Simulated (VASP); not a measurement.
A run of VASP 6.6.1:

File INCAR:

```
SYSTEM = NaAl15N15
PREC     = Accurate       ! precision mode
ENCUT    = 520            ! plane-wave cutoff, eV
EDIFF    = 1E-7           ! SCF threshold, eV
ISMEAR   = -1             ! smearing method
SIGMA    = 0.01           ! smearing width, eV
LREAL    = Auto         
LASPH    = .TRUE.         ! aspherical terms in the spheres
NELM     = 100            ! most SCF steps
ALGO     = Normal         ! electronic algorithm
ISIF     = 2              ! what is computed and relaxed
LWAVE    = .FALSE.        ! write WAVECAR
LCHARG   = .TRUE.         ! write CHGCAR
GGA      = PE             ! functional
LELF     = .TRUE.         ! ELF
LVHAR    = .TRUE.       
NELECT   = 128.0        
NBANDS   = 84             ! bands
```

KPOINTS

```
Automatic mesh
0
Gamma
  2 2 2
  0.5 0.5 0.5
```

The input POSCAR:

```
NaAl15N15
1.0
    6.2595139128      0.0000000578      0.0000000000
   -3.1297570064      5.4208980350      0.0000000000
    0.0000000000      0.0000000000     10.0348065929
Al Na N
15 1 15
Direct
    0.3374847066      0.1626718209      0.2527781108
    0.3319607765      0.1686919435      0.7519349242
    0.1667334694      0.3332461249      0.9949981049
    0.3355683822      0.6660106354      0.2505581410
    0.1677831099      0.8266533915      0.4955920514
    0.3308668648      0.6647666015      0.7498197441
    0.1656723485      0.8337408849      1.0008973418
    0.8344238219      0.1647500838      0.2504740163
    0.6722704768      0.3316344142      0.4950644894
    0.8349836059      0.1692391195      0.7497171274
    0.6662684792      0.3343833345      1.0008378875
    0.8328286645      0.6669528533      0.2515569172
    0.6618178744      0.8382947620      0.4974648174
    0.8316214824      0.6689994798      0.7462092151
    0.6661625993      0.8339421036      0.9991226812
    0.1867772061      0.3128846262      0.4954732987
    0.1714897015      0.3298539251      0.1883599497
    0.3345491445      0.1654061755      0.9422658509
    0.1672380653      0.3321661819      0.7129687028
    0.3452905668      0.6943924218      0.4319532211
    0.1648933685      0.8291320700      0.1894610045
    0.3325876332      0.6727849761      0.9419487852
    0.1681838607      0.8363489057      0.6870494340
    0.8056873477      0.1546349692      0.4318294606
    0.6705002017      0.3344952177      0.1894554763
    0.8272419825      0.1673940092      0.9418804784
    0.6646427718      0.3329937443      0.6868026993
    0.8315204848      0.6688077529      0.4415054132
    0.6700216804      0.8301917815      0.1864253361
    0.8320540961      0.6679871826      0.9372399026
    0.6657070012      0.8341275179      0.6907339018
```

Potentials or basis: VASP PAW PBE potentials, release 64 (Al, Na_pv, N).

Launch:

```console
$ cat potpaw_PBE.64/Al/POTCAR potpaw_PBE.64/Na_pv/POTCAR potpaw_PBE.64/N/POTCAR > POTCAR
$ mpirun -np 1 vasp_std > vasp.out
```

Hardware: 1 thread of Intel(R) Xeon(R) Platinum 8259CL CPU @ 2.50GHz (Skylake/Cascade Lake), with other jobs on the host.

**Question.** Estimate the wall time of this run.

**Answer.** Run time: 9.6 min on 1 thread of Intel(R) Xeon(R) Platinum 8259CL CPU @ 2.50GHz (Skylake/Cascade Lake), with other jobs on the host, peak memory 0.55 GiB. Counts: scf iterations 18, k points 12.
